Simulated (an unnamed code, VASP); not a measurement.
**Ga4SeS3: VASP beside the unnamed code**

INCAR

```
SYSTEM = Ga4SeS3
ALGO = Normal
EDIFF = 1E-7
EDIFFG = -0.05
ENCUT = 500
GGA = PE
GGA_COMPAT = .False.
IBRION = 2
ISIF = 3
ISMEAR = 0
LASPH = .True.
LCHARG = .False.
LREAL = .False.
LWAVE = .False.
NELM = 120
NELMIN = 4
NSW = 100
PREC = Accurate
SIGMA = 0.1
```

Contents of KPOINTS:

```
k-points
0
Gamma
  6 6 2
  0 0 0
```

POSCAR

```
Ga4SeS3
1.0
    3.6536598200      0.0000000000      0.0000000000
   -1.8268299100      3.1641622200      0.0000000000
    0.0000000000      0.0000000000     16.0047077600
Ga S Se
4 3 1
Direct
    0.3333333300      0.6666666700      0.1761417700
    0.6666666700      0.3333333300      0.6761417700
    0.6666666700      0.3333333300      0.8238582300
    0.3333333300      0.6666666700      0.3238582300
    0.3333333300      0.6666666700      0.6061295400
    0.6666666700      0.3333333300      0.1061295400
    0.6666666700      0.3333333300      0.3938704600
    0.3333333300      0.6666666700      0.8938704600
```

Input for the unnamed code:

```yaml
crystal:
  lattice:
    - [3.65365982, 0.0, 0.0]
    - [-1.82682991, 3.16416222, 0.0]
    - [0.0, 0.0, 16.00470776]
  atoms:
    - { symbol: Ga, position: [0.33333333, 0.66666667, 0.17614177] }
    - { symbol: Ga, position: [0.66666667, 0.33333333, 0.67614177] }
    - { symbol: Ga, position: [0.66666667, 0.33333333, 0.82385823] }
    - { symbol: Ga, position: [0.33333333, 0.66666667, 0.32385823] }
    - { symbol: S, position: [0.33333333, 0.66666667, 0.60612954] }
    - { symbol: S, position: [0.66666667, 0.33333333, 0.10612954] }
    - { symbol: S, position: [0.66666667, 0.33333333, 0.39387046] }
    - { symbol: Se, position: [0.33333333, 0.66666667, 0.89387046] }
basis:
  ecutwfc: 420
kpoints:
  mp_grid: { grid: [6, 6, 2] }
hamiltonian:
  xc: pbe
  pseudopotentials: { kind: paw }
scf:
  occupations: { method: gaussian, width: 0.1 }
output:
  forces: true
  stress: true
  eigenvalues: true
relax:
  adjacent_minimum: "off"
  f_tol: 0.05
  max_steps: 80
  cell: { stress_tol: 0.5 }
```

Alike in both runs: task relaxation of cell and atoms; functional PBE; k mesh 6 × 6 × 2; occupations gaussian, width 0.1 eV; no spin polarisation.

```csv
,VASP,unnamed code
version,VASP 6.6.1,unnamed code
potentials or method,"VASP PAW PBE potentials, release 64 (Ga_d, S, Se)","scalar-relativistic, plane waves, PAW"
plane-wave cutoff (eV),500,420
valence electrons in the cell,76,86
```

The unnamed code gave:

- gap on the k mesh at the Fermi level, each at its own relaxed structure (eV): 1.65
- relaxed volume (Å³/atom): 25.38
- relaxed length of the cell vector where the two differ most in proportion (Å): 17.317

**Question.** Which values does VASP return?

**Answer.** gap on the k mesh at the Fermi level, each at its own relaxed structure (eV): 1.41; relaxed volume (Å³/atom): 24.11; relaxed length of the cell vector where the two differ most in proportion (Å): 16.421.

One of these differences is far larger than is usual between the two programs; its cause wasn't traced. VASP's potentials hold 76 valence electrons a cell and the unnamed code's 86, so a difference there can come from the potentials and not from the codes.

Cost of the runs:

|  | VASP | unnamed code |
| --- | --- | --- |
| wall time | not given | 27 s |
| run on | 1 core | 4 threads |
| processor | virtual AMD Turin | AMD EPYC 7R43 (Zen 3) |
| launch command | `mpirun -np 1 vasp_std > vasp.out` | `dft run input.yaml --threads 4 --pin off --max-ram 10240MiB --backend cpu --events-out ev --progress --plain --runs-dir out` |

Each run was timed once on a host shared with other jobs, which can slow it. The unnamed code's time covers its whole relaxation, of 6 steps. The unnamed code was a development build. These times show the scale of the cost.
